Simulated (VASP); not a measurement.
# Ta (Fm-3m) in VASP: single point with PBE

Aim: the single point of Ta with PBE.

Everything below comes from runs of VASP 6.6.1. Logs are shortened: lines on timing, memory, paths and dates and some standing lists are left out, and cuts for length are marked.

**1. The cell of the first run**

Symmetry: Fm-3m, No. 225, cubic system. Conventional cell: a = 3.461 Å, b = 3.461 Å, c = 3.461 Å, α = 90.00°, β = 90.00°, γ = 90.00°. Within 3.2 Å of Ta (site symmetry m-3m) lie 12 Ta at 2.45 Å.

This isn't the form of Ta at room conditions, which is bcc.

**2. Single point, PBE (10.37 Å³/atom)**

File INCAR:

```
SYSTEM = Ta
  ALGO = Normal
  EDIFF = 1E-6
  ENCUT = 500
  GGA = PE
  GGA_COMPAT = .FALSE.
  ISIF = 2
  ISMEAR = -1
  LASPH = .TRUE.
  LCHARG = .FALSE.
  LREAL = .FALSE.
  LWAVE = .FALSE.
  NBANDS = 12
  NELM = 120
  PREC = Accurate
  SIGMA = 0.1
```

File KPOINTS:

```
k-points
0
G
  16 16 16
  0 0 0
```

File POSCAR:

```
Ta
1.0
    0.0000000000      1.7306413315      1.7306413315
    1.7306413315      0.0000000000      1.7306413315
    1.7306413315      1.7306413315      0.0000000000
Ta
1
Direct
    0.0000000000      0.0000000000      0.0000000000
```

Potentials or basis: VASP PAW PBE potentials, release 64 (Ta_pv).

The run is started by

```
$ cat potpaw_PBE.64/Ta_pv/POTCAR > POTCAR
$ mpirun -np 1 vasp_std > vasp.out
```

OUTCAR:

```text
SYSTEM = Ta
   EDIFF = 1E-6
   ENCUT = 500
   GGA = PE
   ISIF = 2
   ISMEAR = -1
   LASPH = .TRUE.
   LREAL = .FALSE.
   NELM = 120
   PREC = Accurate

 ion  position               nearest neighbor table
   1  0.000  0.000  0.000-

  LATTYP: Found a face centered cubic cell.
 ALAT       =     3.4612826630

  Lattice vectors:

 A1 = (   0.0000000000,   1.7306413315,   1.7306413315)
 A2 = (   1.7306413315,   0.0000000000,   1.7306413315)
 A3 = (   1.7306413315,   1.7306413315,   0.0000000000)

Analysis of symmetry for initial positions (statically):
=====================================================================
 Subroutine PRICEL returns:
 Original cell was already a primitive cell.

 Routine SETGRP: Setting up the symmetry group for a
 face centered cubic supercell.

 Subroutine GETGRP returns: Found 48 space group operations
 (whereof 48 operations were pure point group operations)
 out of a pool of 48 trial point group operations.

The static configuration has the point symmetry O_h .

Analysis of symmetry for dynamics (positions and initial velocities):
=====================================================================
 Subroutine PRICEL returns:
 Original cell was already a primitive cell.

 Routine SETGRP: Setting up the symmetry group for a
 face centered cubic supercell.

 Subroutine GETGRP returns: Found 48 space group operations
 (whereof 48 operations were pure point group operations)
 out of a pool of 48 trial point group operations.

The dynamic configuration has the point symmetry O_h .

 Subroutine INISYM returns: Found 48 space group operations
 (whereof 48 operations are pure point group operations),
 and found     1 'primitive' translations

----------------------------------------------------------------------------------------

                                     Primitive cell

  volume of cell :      10.3670

  direct lattice vectors                    reciprocal lattice vectors
     0.000000000  1.730641331  1.730641331    -0.288910239  0.288910239  0.288910239
     1.730641331  0.000000000  1.730641331     0.288910239 -0.288910239  0.288910239
     1.730641331  1.730641331  0.000000000     0.288910239  0.288910239 -0.288910239

  length of vectors
     2.447496443  2.447496443  2.447496443     0.500407212  0.500407212  0.500407212

  position of ions in fractional coordinates (direct lattice)
     0.000000000  0.000000000  0.000000000

  ion indices of the primitive-cell ions
   primitive index   ion index
                 1           1

----------------------------------------------------------------------------------------

 KPOINTS: k-points

Automatic generation of k-mesh.
 Grid dimensions read from file:
 generate k-points for:   16   16   16

 Generating k-lattice:

  Cartesian coordinates                     Fractional coordinates (reciprocal lattice)
    -0.018056890  0.018056890  0.018056890     0.062500000  0.000000000  0.000000000
     0.018056890 -0.018056890  0.018056890     0.000000000  0.062500000  0.000000000
     0.018056890  0.018056890 -0.018056890     0.000000000  0.000000000  0.062500000

  Length of vectors
     0.031275451  0.031275451  0.031275451

  Shift w.r.t. Gamma in fractional coordinates (k-lattice)
     0.000000000  0.000000000  0.000000000

 Subroutine IBZKPT returns following result:
 ===========================================

 Found    145 irreducible k-points:

 Following reciprocal coordinates:
            Coordinates               Weight
  0.000000  0.000000  0.000000      1.000000
  0.062500  0.000000  0.000000      8.000000
  0.125000  0.000000  0.000000      8.000000
  0.187500  0.000000  0.000000      8.000000
  0.250000  0.000000  0.000000      8.000000
  0.312500  0.000000  0.000000      8.000000
[... 16 lines left out ...]
 -0.125000  0.062500  0.000000     24.000000
 -0.062500  0.062500  0.000000     12.000000
 [... further k-points ...]
   k-points           NKPTS =    145   k-points in BZ     NKDIM =    145   number of bands    NBANDS=     12
   number of dos      NEDOS =    301   number of ions     NIONS =      1
   total plane-waves  NPLWV =   5832
   dimension x,y,z NGX =    18 NGY =   18 NGZ =   18
   dimension x,y,z NGXF=    36 NGYF=   36 NGZF=   36
   ions per type =               1
   NGX,Y,Z   is equivalent  to a cutoff of  12.23, 12.23, 12.23 a.u.
   NGXF,Y,Z  is equivalent  to a cutoff of  24.45, 24.45, 24.45 a.u.
 SYSTEM =  Ta
   PREC   = accura    normal or accurate (medium, high low for compatibility)
   ISTART =      0    job   : 0-new  1-cont  2-samecut
   ICHARG =      2    charge: 1-file 2-atom 10-const
   ISPIN  =      1    spin polarized calculation?
   LNONCOLLINEAR =      F non collinear calculations
   LSORBIT =      F    spin-orbit coupling
   LASPH  =      T    aspherical Exc in radial PAW
   ENCUT  =  500.0 eV  36.75 Ry    6.06 a.u.   4.46  4.46  4.46*2*pi/ulx,y,z
   NELM   =    120;   NELMIN=  2; NELMDL= -5     # of ELM steps
   EDIFF  = 0.1E-05   stopping-criterion for ELM
   LREAL  =      F    real-space projection
[... 7 lines left out ...]
   TEBEG  =    0.0;   TEEND  =   0.0 temperature during run
   PSTRESS=    0.0 pullay stress
   NELECT =      11.0000    total number of electrons
   NUPDOWN=      -1.0000    fix difference up-down
   EMIN   =  10.00;   EMAX   =-10.00  energy-range for DOS
   EFERMI =   0.00;   METHOD = LEGACY
   ISMEAR =    -1;   SIGMA  =   0.10  broadening in eV -4-tet -1-fermi 0-gaus
   EFERMI_NEDOS =   21; number of points for ismear=-14 and -15
   IALGO  =     38    algorithm
   IMIX   =      4    mixing-type and parameters
     AMIX     =   0.40;   BMIX     =  1.00
     AMIX_MAG =   1.60;   BMIX_MAG =  1.00
  volume/ion in A,a.u.               =      10.37        69.96
  Fermi-wavevector in a.u.,A,eV,Ry     =   1.669765  3.155398 37.934604  2.788115
  Thomas-Fermi vector in A             =   2.755380
   LORBIT       =      0    0 simple, 1 ext, 2 COOP (PROOUT), +10 PAW based schemes
   GGA     = PE    functional components
   LHFCALC =     F    Hartree Fock is set to
   AEXX    =    0.0000 exact exchange contribution
   IVDW    =     0    specifies the selected vdW correction
   LEPSILON=     F    determine dielectric tensor
   LRPA    =     F    only Hartree local field effects (RPA)
 non-spin polarized calculation
  energy-cutoff  :      500.00
  volume of cell :       10.37
 maximum number of plane-waves:       274
 NGX is ok and might be reduce to    18

 number of electron      11.0000003 magnetization

 Free energy of the ion-electron system (eV)
  ---------------------------------------------------
  ext. energy  EPLUGINS =         0.00000000
  ---------------------------------------------------
  free energy    TOTEN  =        -6.03272026 eV

  energy without entropy =       -6.00780264  energy(sigma->0) =       -6.02026145

 E-fermi :  11.7685     XC(G=0): -15.7314

 val. band max:       11.7399902012   @ k =   0.1250   0.0625   0.0000
 cond. band min:      11.7838685890   @ k =   0.1250   0.0625   0.0000
 fundamental gap:      0.0438783877
 Fermi energy:        11.7684736559

 k-point     1 :       0.0000    0.0000    0.0000
  band No.  band energies     occupation
      1     -19.7722      2.00000
      2     -19.7722      2.00000
      3     -19.7722      2.00000
      4       1.9611      2.00000
      5      11.0695      1.99816
      6      11.0695      1.99816
      7      11.0695      1.99816
      8      17.4646      0.00000
      9      17.4646      0.00000
     10      25.7519      0.00000
     11      27.0979      0.00000
     12      34.1167      0.00000

 k-point     2 :       0.0625    0.0000    0.0000
  band No.  band energies     occupation
      1     -20.0603      2.00000
      2     -19.8019      2.00000
      3     -19.8019      2.00000
      4       2.3285      2.00000
      5      10.8129      1.99986
      6      11.2285      1.99100
      7      11.2285      1.99100
      8      17.2425      0.00000
      9      17.2425      0.00000
     10      26.4163      0.00000
     11      27.0971      0.00000
     12      32.7700      0.00000

 k-point     3 :       0.1250    0.0000    0.0000
  band No.  band energies     occupation
      1     -20.8363      2.00000
      2     -19.8853      2.00000
      3     -19.8853      2.00000
      4       3.2701      2.00000
      5      10.2917      2.00000
      6      11.6206      1.62889
      7      11.6206      1.62889
      8      16.7838      0.00000
      9      16.7838      0.00000
     10      27.0948      0.00000
     11      27.9676      0.00000
     12      31.0684      0.00000
[... 286 lines left out ...]
 k-point    23 :      -0.1250    0.0625    0.0000
  band No.  band energies     occupation
      1     -21.2690      2.00000
      2     -20.1354      2.00000
      3     -19.8654      2.00000
      4       3.9271      2.00000
      5       9.8315      2.00000
      6      11.8641      0.55540
      7      12.0158      0.15544
      8      15.7456      0.00000
      9      17.4161      0.00000
     10      27.0942      0.00000
     11      28.9436      0.00000
     12      30.9830      0.00000

 k-point    24 :      -0.0625    0.0625    0.0000
  band No.  band energies     occupation
      1     -20.4509      2.00000
      2     -19.9550      2.00000
      3     -19.8033      2.00000
      4       2.8974      2.00000
      5      10.3703      2.00000
      6      11.4228      1.93886
      7      11.6142      1.64762
      8      16.5055      0.00000
      9      17.3725      0.00000
     10      27.0963      0.00000
     11      27.4327      0.00000
     12      31.9088      0.00000

 [... further k-points ...]

------------------------ aborting loop because EDIFF is reached ----------------------------------------

  FORCE on cell =-STRESS in cart. coord.  units (eV):
  Direction    XX          YY          ZZ          XY          YZ          ZX
  --------------------------------------------------------------------------------------
  -------------------------------------------------------------------------------------
  Total       21.7933854     21.7933854     21.7933854      0.0000000      0.0000000      0.0000000
  in kB     3368.0929770   3368.0929770   3368.0929770      0.0000000      0.0000000      0.0000000
  external PRESSURE =    3368.0929770 kB  Pullay stress =       0.0000000 kB

 VOLUME and BASIS-vectors are now :
 -----------------------------------------------------------------------------
  energy-cutoff  :      500.00
  volume of cell :       10.37
      direct lattice vectors                 reciprocal lattice vectors
     0.000000000  1.730641331  1.730641331    -0.288910239  0.288910239  0.288910239
     1.730641331  0.000000000  1.730641331     0.288910239 -0.288910239  0.288910239
     1.730641331  1.730641331  0.000000000     0.288910239  0.288910239 -0.288910239

 POSITION                                       TOTAL-FORCE (eV/Angst)
 -----------------------------------------------------------------------------------
      0.00000      0.00000      0.00000         0.000000      0.000000     -0.000000
 -----------------------------------------------------------------------------------
    total drift:                                0.000000      0.000000      0.000000

  FREE ENERGIE OF THE ION-ELECTRON SYSTEM (eV)
  ---------------------------------------------------
  free  energy   TOTEN  =        -6.0327202556 eV

  energy  without entropy=       -6.0078026393  energy(sigma->0) =       -6.02026145
```

Run time: 11 s. Hardware: 1 thread of Intel Xeon 8481C, shared host; peak memory 0.13 GiB.

What came out:

- Free energy: -6.0327 eV
- Pressure: 336.8 GPa
- Band gap on the k mesh: zero (an odd number of electrons rules out a gap without spin polarisation)

Caveat: the cell stands under pressure; spin-orbit coupling is left out, which moves the levels of the heavy elements.

The gap in the log of VASP goes by the Fermi energy; the results here count the filled bands.